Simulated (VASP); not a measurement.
Set up this calculation in VASP 6.6.1, as the native input.

```yaml
Task: single point
Functional: PBE
Dispersion: D3(BJ)
Potentials_or_basis: VASP PAW PBE potentials, release 64 (In_d, P)
Cutoff: 400 eV
k_mesh: 9 × 9 × 1
Occupations: gaussian, width 0.05 eV
Spin: no spin polarisation
Dipole_correction: yes
Further_INCAR_settings: ALGO = Normal; EDIFF = 1e-06; NBANDS = 26; NELMDL = -8
```

The structure of InP lies in POSCAR:

```
InP
1.0
    4.2027850595      0.0000000000      0.0000000000
   -2.1013925297      3.6397186282      0.0000000000
    0.0000000000      0.0000000000     18.5084735937
In P
2 2
Direct
    0.3333333333      0.6666666667      0.2703754457
    1.0000000000      0.0000000000      0.4845604122
    0.6666666667      0.3333333333      0.2431318810
    0.6666666667      0.3333333333      0.4573168476
```

This cell differs from its parent crystal: layers slid over each other.

One way to write it, as run:

INCAR

```
SYSTEM = InP
ALGO = Normal
DIPOL = 0.5 0.5 0.364
EDIFF = 1E-6
ENCUT = 400
GGA = PE
GGA_COMPAT = .FALSE.
IDIPOL = 3
ISIF = 2
ISMEAR = 0
IVDW = 12
LASPH = .TRUE.
LCHARG = .FALSE.
LDIPOL = .TRUE.
LREAL = .FALSE.
LWAVE = .FALSE.
NBANDS = 26
NELM = 120
NELMDL = -8
PREC = Accurate
SIGMA = 0.05
```

KPOINTS

```
k-points
0
G
  9 9 1
  0 0 0
```

Potentials or basis: VASP PAW PBE potentials, release 64 (In_d, P).

Command:

```bash
$ cat potpaw_PBE.64/In_d/POTCAR potpaw_PBE.64/P/POTCAR > POTCAR
$ mpirun -np 1 vasp_std > vasp.out
```

Results of the run:

```json
{
  "Largest force": "0.151 eV/Å",
  "Band gap on the k mesh": "0.20 eV (least direct gap 0.64 eV)",
  "Dispersion energy per atom": "-0.188 eV"
}
```

Caveat: the cell differs from its parent crystal (layers slid over each other); semilocal functionals underestimate gaps, and a narrow one can read as zero; spin-orbit coupling is left out, which moves the levels of the heavy elements.

It took 2.4 min on 1 thread of Intel(R) Xeon(R) Processor (Emerald Rapids), with other jobs on the host, peak memory 0.32 GiB.
